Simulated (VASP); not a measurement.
Here is a VASP 6.6.1 calculation.

Contents of POSCAR:

```
EuS
1.0
    0.0000000000      2.9169669646      2.9169669646
    2.9169669646      0.0000000000      2.9169669646
    2.9169669646      2.9169669646      0.0000000000
Eu S
1 1
Direct
    0.0000000000      0.0000000000      0.0000000000
    0.5000000000      0.5000000000      0.5000000000
```

INCAR.step1

```
SYSTEM = EuS
PREC = Accurate ; ENCUT = 800
ISMEAR = 0 ; SIGMA = 0.05
LREAL = .FALSE. ; LASPH = .TRUE.
NELM = 200 ; ISPIN = 2
MAGMOM = 7.47 0 ; LMAXMIX = 6
NBANDS = 22 ; GGA = PE
ALGO = Normal ; EDIFF = 1E-5
LWAVE = .TRUE. ; LCHARG = .FALSE.
GGA_COMPAT = .FALSE.
```

Contents of INCAR.step2:

```
SYSTEM = EuS
PREC = Accurate ; ENCUT = 800
EDIFF = 1E-6 ; ISMEAR = 0
SIGMA = 0.05 ; LREAL = .FALSE.
LASPH = .TRUE. ; NELM = 200
ALGO = Normal ; ISIF = 2
LWAVE = .FALSE. ; LCHARG = .FALSE.
ISPIN = 2 ; MAGMOM = 7.47 0
LORBIT = 11 ; LMAXMIX = 6
METAGGA = R2SCAN ; LMIXTAU = .TRUE.
NBANDS = 22 ; ISTART = 1
GGA_COMPAT = .FALSE.
```

KPOINTS

```
regular mesh
0
G
  10 10 10
  0 0 0
```

Potentials or basis: VASP PAW PBE potentials, release 64 (Eu, S).

Run with:

```console
$ cat potpaw_PBE.64/Eu/POTCAR potpaw_PBE.64/S/POTCAR > POTCAR
$ cp INCAR.step1 INCAR
$ mpirun -np 1 vasp_std > vasp.out
$ cp INCAR.step2 INCAR
$ mpirun -np 1 vasp_std > vasp.out
```

(1) Predict the band gap on the k mesh.

(2) What does it give for the site moments?

## Answers

(1) zero (filled and empty bands overlap).

(2) Eu +6.52; S -0.09 μB.

Caveat: the PAW data sets were made with another functional, which shifts forces and pressure a little; spin-orbit coupling is left out, which moves the levels of the heavy elements; a cell with one magnetic atom can't hold antiferromagnetic order, which such compounds often take; semilocal functionals describe open f shells poorly, which spoils levels, moments and volumes.

**What was measured.**

“Crystal-field mediated electronic transitions of EuS up to 35 GPa”, 2022, pmc:8786971 reports, for a powder of EuS at 300 K: band gap 1.72 eV (optical).

A measured gap of EuS is 1.72 eV (optical; 300 K; powder; “Crystal-field mediated electronic transitions of EuS up to 35 GPa”, 2022, pmc:8786971); the calculated 0.00 eV misses it by -1.72 eV. So large a miss can be the level of theory's own, or it may mean another phase, state or a wrong row. Spin-orbit coupling on Eu is left out. The value is that of r2SCAN on a finite k mesh, which can miss the band edges, without temperature or zero-point motion. The run's magnetic order (collinear spin, ferromagnetic start) needn't be the measured crystal's.

Cost: the r2SCAN single point behind this (2 atoms in its input) needed 13 min (wall time) on one MPI rank of Intel Xeon Platinum 8488C (Sapphire Rapids). The host was shared, so the time is rough.
